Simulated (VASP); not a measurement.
# Cr (Fd-3m) in VASP: a series of runs

The runs below take Cr through single point, with LDA.

Everything below comes from runs of VASP 6.6.1. Logs are shortened: lines on timing, memory, paths and dates and some standing lists are left out, and cuts for length are marked.

## 1. The cell of the first run

Symmetry: Fd-3m, No. 227, cubic system. The conventional cell has a = 5.133 Å, b = 5.133 Å, c = 5.133 Å, α = 90.00°, β = 90.00°, γ = 90.00°. Cr (site symmetry -43m) has 4 Cr at 2.22 Å within 2.9 Å.

This isn't the form of Cr at room conditions, which is bcc.

## 2. Single point, LDA (16.91 Å³/atom)

The input, INCAR:

```
SYSTEM = Cr
PREC     = Accurate       ! precision mode
ENCUT    = 520            ! plane-wave cutoff, eV
EDIFF    = 1E-6           ! SCF threshold, eV
ISMEAR   = -1             ! smearing method
SIGMA    = 0.1            ! smearing width, eV
LREAL    = .FALSE.        ! projectors in reciprocal space
LASPH    = .TRUE.         ! aspherical terms in the spheres
NELM     = 60             ! most SCF steps
ALGO     = Normal         ! electronic algorithm
ISIF     = 2              ! what is computed and relaxed
LWAVE    = .FALSE.        ! write WAVECAR
LCHARG   = .FALSE.        ! write CHGCAR
GGA      = CA             ! functional
NBANDS   = 19             ! bands
```

The input, KPOINTS:

```
regular mesh
0
G
  18 18 18
  0 0 0
```

The input, POSCAR:

```
Cr
1.0
    0.0000000000      2.5665262073      2.5665262073
    2.5665262073      0.0000000000      2.5665262073
    2.5665262073      2.5665262073      0.0000000000
Cr
2
Direct
    0.1250000000      0.1250000000      0.1250000000
    0.8750000000      0.8750000000      0.8750000000
```

Potentials or basis: VASP PAW LDA potentials, release 64 (Cr_pv).

Run with:

```bash
$ cat potpaw_LDA.64/Cr_pv/POTCAR > POTCAR
$ mpirun -np 1 vasp_std > vasp.out
```

OUTCAR:

```text
SYSTEM = Cr
   PREC = Accurate
   ENCUT = 520
   EDIFF = 1E-6
   ISMEAR = -1
   LREAL = .FALSE.
   LASPH = .TRUE.
   NELM = 60
   ISIF = 2
   GGA = CA

 ion  position               nearest neighbor table
   1  0.125  0.125  0.125-   2 2.22   2 2.22   2 2.22   2 2.22
   2  0.875  0.875  0.875-   1 2.22   1 2.22   1 2.22   1 2.22

  LATTYP: Found a face centered cubic cell.
 ALAT       =     5.1330524146

  Lattice vectors:

 A1 = (   0.0000000000,   2.5665262073,   2.5665262073)
 A2 = (   2.5665262073,   0.0000000000,   2.5665262073)
 A3 = (   2.5665262073,   2.5665262073,   0.0000000000)

Analysis of symmetry for initial positions (statically):
=====================================================================
 Subroutine PRICEL returns:
 Original cell was already a primitive cell.

 Routine SETGRP: Setting up the symmetry group for a
 face centered cubic supercell.

 Subroutine GETGRP returns: Found 48 space group operations
 (whereof 12 operations were pure point group operations)
 out of a pool of 48 trial point group operations.

The static configuration has the point symmetry D_3d.
 The point group associated with its full space group is O_h .

Analysis of symmetry for dynamics (positions and initial velocities):
=====================================================================
 Subroutine PRICEL returns:
 Original cell was already a primitive cell.

 Routine SETGRP: Setting up the symmetry group for a
 face centered cubic supercell.

 Subroutine GETGRP returns: Found 48 space group operations
 (whereof 12 operations were pure point group operations)
 out of a pool of 48 trial point group operations.

The dynamic configuration has the point symmetry D_3d.
 The point group associated with its full space group is O_h .

 Subroutine INISYM returns: Found 48 space group operations
 (whereof 12 operations are pure point group operations),
 and found     1 'primitive' translations

----------------------------------------------------------------------------------------

                                     Primitive cell

  volume of cell :      33.8117

  direct lattice vectors                    reciprocal lattice vectors
     0.000000000  2.566526207  2.566526207    -0.194815856  0.194815856  0.194815856
     2.566526207  0.000000000  2.566526207     0.194815856 -0.194815856  0.194815856
     2.566526207  2.566526207  0.000000000     0.194815856  0.194815856 -0.194815856

  length of vectors
     3.629616171  3.629616171  3.629616171     0.337430961  0.337430961  0.337430961

  position of ions in fractional coordinates (direct lattice)
     0.125000000  0.125000000  0.125000000
     0.875000000  0.875000000  0.875000000

  ion indices of the primitive-cell ions
   primitive index   ion index
                 1           1
                 2           2

----------------------------------------------------------------------------------------

 KPOINTS: regular mesh

Automatic generation of k-mesh.
 Grid dimensions read from file:
 generate k-points for:   18   18   18

 Generating k-lattice:

  Cartesian coordinates                     Fractional coordinates (reciprocal lattice)
    -0.010823103  0.010823103  0.010823103     0.055555556  0.000000000  0.000000000
     0.010823103 -0.010823103  0.010823103     0.000000000  0.055555556  0.000000000
     0.010823103  0.010823103 -0.010823103     0.000000000  0.000000000  0.055555556

  Length of vectors
     0.018746164  0.018746164  0.018746164

  Shift w.r.t. Gamma in fractional coordinates (k-lattice)
     0.000000000  0.000000000  0.000000000

 Subroutine IBZKPT returns following result:
 ===========================================

 Found    195 irreducible k-points:

 Following reciprocal coordinates:
            Coordinates               Weight
  0.000000  0.000000  0.000000      1.000000
  0.055556  0.000000  0.000000      8.000000
  0.111111  0.000000  0.000000      8.000000
  0.166667  0.000000  0.000000      8.000000
  0.222222  0.000000  0.000000      8.000000
  0.277778  0.000000  0.000000      8.000000
[... 16 lines left out ...]
 -0.277778  0.055556  0.000000     24.000000
 -0.222222  0.055556  0.000000     24.000000
 [... further k-points ...]
   k-points           NKPTS =    195   k-points in BZ     NKDIM =    195   number of bands    NBANDS=     19
   number of dos      NEDOS =    301   number of ions     NIONS =      2
   total plane-waves  NPLWV =  21952
   dimension x,y,z NGX =    28 NGY =   28 NGZ =   28
   dimension x,y,z NGXF=    56 NGYF=   56 NGZF=   56
   ions per type =               2
   NGX,Y,Z   is equivalent  to a cutoff of  12.82, 12.82, 12.82 a.u.
   NGXF,Y,Z  is equivalent  to a cutoff of  25.65, 25.65, 25.65 a.u.
 SYSTEM =  Cr
   PREC   = accura    normal or accurate (medium, high low for compatibility)
   ISTART =      0    job   : 0-new  1-cont  2-samecut
   ICHARG =      2    charge: 1-file 2-atom 10-const
   ISPIN  =      1    spin polarized calculation?
   LNONCOLLINEAR =      F non collinear calculations
   LSORBIT =      F    spin-orbit coupling
   LASPH  =      T    aspherical Exc in radial PAW
   ENCUT  =  520.0 eV  38.22 Ry    6.18 a.u.   6.75  6.75  6.75*2*pi/ulx,y,z
   NELM   =     60;   NELMIN=  2; NELMDL= -5     # of ELM steps
   EDIFF  = 0.1E-05   stopping-criterion for ELM
   LREAL  =      F    real-space projection
   EDIFFG = 0.1E-04   stopping-criterion for IOM
   NSW    =      0    number of steps for IOM
   IBRION =     -1    ionic relax: 0-MD 1-quasi-New 2-CG
   NFREE  =      0    steps in history (QN), initial steepest desc. (CG)
   ISIF   =      2    stress and relaxation
   ISYM   =      2    0-nonsym 1-usesym 2-fastsym
   POTIM  = 0.5000    time-step for ionic-motion
   TEBEG  =    0.0;   TEEND  =   0.0 temperature during run
   PSTRESS=    0.0 pullay stress
   NELECT =      24.0000    total number of electrons
   NUPDOWN=      -1.0000    fix difference up-down
   EMIN   =  10.00;   EMAX   =-10.00  energy-range for DOS
   EFERMI =   0.00;   METHOD = LEGACY
   ISMEAR =    -1;   SIGMA  =   0.10  broadening in eV -4-tet -1-fermi 0-gaus
   EFERMI_NEDOS =   21; number of points for ismear=-14 and -15
   IALGO  =     38    algorithm
   IMIX   =      4    mixing-type and parameters
     AMIX     =   0.40;   BMIX     =  1.00
     AMIX_MAG =   1.60;   BMIX_MAG =  1.00
  volume/ion in A,a.u.               =      16.91       114.09
  Fermi-wavevector in a.u.,A,eV,Ry     =   1.460347  2.759657 29.015986  2.132615
  Thomas-Fermi vector in A             =   2.576808
   LORBIT       =      0    0 simple, 1 ext, 2 COOP (PROOUT), +10 PAW based schemes
   GGA     = CA    functional components
   LHFCALC =     F    Hartree Fock is set to
   AEXX    =    0.0000 exact exchange contribution
   IVDW    =     0    specifies the selected vdW correction
   LEPSILON=     F    determine dielectric tensor
   LRPA    =     F    only Hartree local field effects (RPA)
 non-spin polarized calculation
  energy-cutoff  :      520.00
  volume of cell :       33.81
 maximum number of plane-waves:       941
   NGX = 13   NGY = 13   NGZ = 13

 number of electron      23.9999990 magnetization

 Free energy of the ion-electron system (eV)
  ---------------------------------------------------
  ext. energy  EPLUGINS =         0.00000000
  ---------------------------------------------------
  free energy    TOTEN  =       -16.72250993 eV

  energy without entropy =      -16.58484230  energy(sigma->0) =      -16.65367612

 E-fermi :   5.8070     XC(G=0): -11.5192

 val. band max:        5.8061240272   @ k =   0.3889   0.2778   0.1111
 cond. band min:       5.8070635846   @ k =  -0.2778   0.4444   0.2222
 fundamental gap:      0.0009395574
 Fermi energy:         5.8069644756

 k-point     1 :       0.0000    0.0000    0.0000
  band No.  band energies     occupation
      1     -36.4645      2.00000
      2     -36.4645      2.00000
      3     -36.4645      2.00000
      4     -35.6917      2.00000
      5     -35.6917      2.00000
      6     -35.6917      2.00000
[... 11 lines left out ...]
     18      12.3402      0.00000
     19      12.3409      0.00000

 k-point     2 :       0.0556    0.0000    0.0000
  band No.  band energies     occupation
      1     -36.4676      2.00000
      2     -36.4676      2.00000
      3     -36.4645      2.00000
      4     -35.6923      2.00000
      5     -35.6885      2.00000
      6     -35.6885      2.00000
[... 11 lines left out ...]
     18      12.3403      0.00000
     19      12.3410      0.00000

 k-point     3 :       0.1111    0.0000    0.0000
  band No.  band energies     occupation
      1     -36.4765      2.00000
      2     -36.4765      2.00000
      3     -36.4648      2.00000
      4     -35.6938      2.00000
      5     -35.6795      2.00000
      6     -35.6795      2.00000
[... 11 lines left out ...]
     18      12.3402      0.00000
     19      12.3410      0.00000

 k-point     4 :       0.1667    0.0000    0.0000
  band No.  band energies     occupation
      1     -36.4897      2.00000
      2     -36.4897      2.00000
      3     -36.4654      2.00000
      4     -35.6961      2.00000
      5     -35.6660      2.00000
      6     -35.6660      2.00000
[... 11 lines left out ...]
     18      12.3401      0.00000
     19      12.3409      0.00000

 k-point     5 :       0.2222    0.0000    0.0000
  band No.  band energies     occupation
      1     -36.5054      2.00000
      2     -36.5054      2.00000
      3     -36.4664      2.00000
      4     -35.6986      2.00000
      5     -35.6501      2.00000
      6     -35.6501      2.00000
[... 11 lines left out ...]
     18      12.3400      0.00000
     19      12.3409      0.00000

 k-point     6 :       0.2778    0.0000    0.0000
  band No.  band energies     occupation
      1     -36.5215      2.00000
      2     -36.5215      2.00000
      3     -36.4678      2.00000
      4     -35.7008      2.00000
      5     -35.6338      2.00000
      6     -35.6338      2.00000
[... 11 lines left out ...]
     18      12.3380      0.00000
     19      12.3407      0.00000

 k-point     7 :       0.3333    0.0000    0.0000
  band No.  band energies     occupation
      1     -36.5361      2.00000
      2     -36.5361      2.00000
      3     -36.4694      2.00000
      4     -35.7027      2.00000
      5     -35.6190      2.00000
      6     -35.6190      2.00000
[... 11 lines left out ...]
     18      11.6454      0.00000
     19      12.3406      0.00000

 k-point     8 :       0.3889    0.0000    0.0000
  band No.  band energies     occupation
      1     -36.5476      2.00000
      2     -36.5476      2.00000
      3     -36.4709      2.00000
      4     -35.7040      2.00000
      5     -35.6072      2.00000
      6     -35.6072      2.00000
[... 256 lines left out ...]
 k-point    20 :      -0.4444    0.0556    0.0000
  band No.  band energies     occupation
      1     -36.5744      2.00000
      2     -36.5576      2.00000
      3     -36.4508      2.00000
      4     -35.7229      2.00000
      5     -35.5971      2.00000
      6     -35.5838      2.00000
[... 11 lines left out ...]
     18       9.8357      0.00000
     19      12.3412      0.00000

 k-point    21 :      -0.3889    0.0556    0.0000
  band No.  band energies     occupation
      1     -36.5699      2.00000
      2     -36.5497      2.00000
      3     -36.4514      2.00000
      4     -35.7213      2.00000
      5     -35.6051      2.00000
      6     -35.5881      2.00000
[... 11 lines left out ...]
     18      10.4022      0.00000
     19      12.3409      0.00000

 k-point    22 :      -0.3333    0.0556    0.0000
  band No.  band energies     occupation
      1     -36.5602      2.00000
      2     -36.5377      2.00000
      3     -36.4521      2.00000
      4     -35.7187      2.00000
      5     -35.6172      2.00000
      6     -35.5975      2.00000
[... 11 lines left out ...]
     18      11.2999      0.00000
     19      12.3406      0.00000

 k-point    23 :      -0.2778    0.0556    0.0000
  band No.  band energies     occupation
      1     -36.5463      2.00000
      2     -36.5229      2.00000
      3     -36.4530      2.00000
      4     -35.7151      2.00000
      5     -35.6323      2.00000
      6     -35.6110      2.00000
[... 11 lines left out ...]
     18      12.3279      0.00000
     19      12.3408      0.00000

 k-point    24 :      -0.2222    0.0556    0.0000
  band No.  band energies     occupation
      1     -36.5294      2.00000
      2     -36.5067      2.00000
      3     -36.4544      2.00000
      4     -35.7108      2.00000
      5     -35.6487      2.00000
      6     -35.6275      2.00000
[... 11 lines left out ...]
     18      12.3397      0.00000
     19      12.3408      0.00000

 [... further k-points ...]
[... 5 lines left out ...]
  --------------------------------------------------------------------------------------
  -------------------------------------------------------------------------------------
  Total       -2.3233467     -2.3233467     -2.3233467      0.0000000      0.0000000      0.0000000
  in kB     -110.0924428   -110.0924428   -110.0924428      0.0000000      0.0000000      0.0000000
  external PRESSURE =    -110.0924428 kB  Pullay stress =       0.0000000 kB

 VOLUME and BASIS-vectors are now :
 -----------------------------------------------------------------------------
  energy-cutoff  :      520.00
  volume of cell :       33.81
      direct lattice vectors                 reciprocal lattice vectors
     0.000000000  2.566526207  2.566526207    -0.194815856  0.194815856  0.194815856
     2.566526207  0.000000000  2.566526207     0.194815856 -0.194815856  0.194815856
     2.566526207  2.566526207  0.000000000     0.194815856  0.194815856 -0.194815856

 POSITION                                       TOTAL-FORCE (eV/Angst)
 -----------------------------------------------------------------------------------
      0.64163      0.64163      0.64163         0.000000      0.000000     -0.000000
      4.49142      4.49142      4.49142        -0.000000     -0.000000      0.000000
 -----------------------------------------------------------------------------------
    total drift:                                0.000000     -0.000000     -0.000000

  FREE ENERGIE OF THE ION-ELECTRON SYSTEM (eV)
  ---------------------------------------------------
  free  energy   TOTEN  =       -16.7225099266 eV

  energy  without entropy=      -16.5848423043  energy(sigma->0) =      -16.65367612
```

It took 2.9 min on 1 thread of Intel Xeon 8259CL, shared host; peak memory 0.22 GiB.

What came out:

* Free energy: -16.7225 eV
* Pressure: -11.0 GPa
* Band gap on the k mesh: zero (bands 12 and 13 overlap by 0.51 eV)

Caveat: the cell stands under tension; the run has no spin polarisation. Spin polarisation is off, so any magnetic state and its effect on volume and gap are missing.

## 3. Single point, LDA, collinear spin, antiferromagnetic start (15.05 Å³/atom)

This run uses another cell than the first one, of 15.05 Å³/atom.

The input, INCAR:

```
PREC = Accurate ; ENCUT = 520
EDIFF = 1E-7 ; ISMEAR = -1
SIGMA = 0.05 ; LREAL = F
LASPH = T ; NELM = 150
ALGO = Normal ; ISIF = 2
LWAVE = F ; LCHARG = F
ISPIN = 2 ; MAGMOM = -1.233 1.233
LORBIT = 11 ; LMAXMIX = 4
GGA = CA ; NBANDS = 23
```

The input, KPOINTS:

```
regular mesh
0
Gamma
  12 12 12
```

The input, POSCAR:

```
Cr
1.0
    0.0000000000      2.4688277804      2.4688277804
    2.4688277804      0.0000000000      2.4688277804
    2.4688277804      2.4688277804      0.0000000000
Cr
2
Direct
    0.1250000000      0.1250000000      0.1250000000
    0.8750000000      0.8750000000      0.8750000000
```

Potentials or basis: VASP PAW LDA potentials, release 64 (Cr_pv).

Run with:

```bash
$ cat potpaw_LDA.64/Cr_pv/POTCAR > POTCAR
$ mpirun -np 1 vasp_std > vasp.out
```

Run time: 3.2 min. Hardware: 1 thread of Intel Xeon 8259CL, shared host; peak memory 0.2 GiB.

It converged, with:

```yaml
Free_energy: -16.8175 eV
Pressure: 3.4 GPa
Band_gap_on_the_k_mesh: zero (filled and empty bands overlap)
Net_moment: 0.00 μB per cell
Site_moments: Cr -1.13, +1.13 μB
Valence_electrons_inside_the_program's_atomic_spheres: Cr 11.29
```

Levels at points of the mesh, in eV from the Fermi level:
Spin up:
```tsv
k point	band 8	band 9	band 10	band 11	band 12	band 13	band 14	band 15	band 16	band 17
(0.00, 0.00, 0.00)	-1.93	-1.93	-1.27	-1.27	-1.27	1.17	1.17	1.17	3.48	3.48
(0.50, 0.00, 0.00)	-2.15	-1.83	-1.83	-1.32	-1.32	0.06	2.00	2.00	3.09	3.09
(0.50, 0.50, 0.00)	-3.08	-1.22	-1.22	-0.06	0.19	0.25	1.14	3.34	3.34	4.24
```
Spin down:
```csv
k point,band 8,band 9,band 10,band 11,band 12,band 13,band 14,band 15,band 16,band 17
"(0.00, 0.00, 0.00)",-1.93,-1.93,-1.27,-1.27,-1.27,1.17,1.17,1.17,3.48,3.48
"(0.50, 0.00, 0.00)",-2.15,-1.83,-1.83,-1.32,-1.32,0.06,2.00,2.00,3.09,3.09
"(0.50, 0.50, 0.00)",-3.08,-1.22,-1.22,-0.06,0.19,0.25,1.14,3.34,3.34,4.24
```

Caveat: the cell stands under pressure; an empty level that is flat over the whole mesh can mark a ghost state of the potentials, or a narrow d or f band.
